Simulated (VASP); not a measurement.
Here is a VASP 6.6.1 calculation.

File INCAR:

```
SYSTEM = RbScS2
PREC = Accurate
ENCUT = 400
EDIFF = 1E-6
ISMEAR = 1
SIGMA = 0.15
LREAL = .FALSE.
LASPH = .TRUE.
NELM = 120
ALGO = Normal
ISIF = 2
LWAVE = .FALSE.
LCHARG = .FALSE.
GGA = PE
NBANDS = 24
GGA_COMPAT = .FALSE.
```

KPOINTS

```
regular mesh
0
G
  5 4 2
  0 0 0
```

File POSCAR:

```
RbScS2
1.0
    1.8413380000      3.2180970000      0.0752060000
   -1.9819370000      3.2992710000      0.0004810000
    0.1942140000     -2.0862860000      7.5350150000
Rb Sc S
1 1 2
Direct
    0.9818125997      0.0194179018      1.0033993909
    0.4390436877      0.4893223188      0.4997383438
    0.2226158245      0.2133484813      0.6542745215
    0.7496814582      0.7566218387      0.3085867143
```

Potentials or basis: VASP PAW PBE potentials, release 64 (Rb_sv, Sc_sv, S).

Run with:

```console
$ cat potpaw_PBE.64/Rb_sv/POTCAR potpaw_PBE.64/Sc_sv/POTCAR potpaw_PBE.64/S/POTCAR > POTCAR
$ mpirun -np 1 vasp_std > vasp.out
```

(1) Estimate the band gap on the k mesh.

(2) What does it give for the largest force?

## Answers

(1) 1.87 eV (least direct gap 2.41 eV).

(2) 3.204 eV/Å.

Caveat: the k points lie up to 0.45 Å⁻¹ apart; forces of over 1 eV/Å act on the atoms, so gaps and moduli don't describe the material at rest.

Timing: the PBE single point behind this (4 atoms in its input) took 28 s on one MPI rank of Intel Xeon (Emerald Rapids). The host was shared with other jobs.
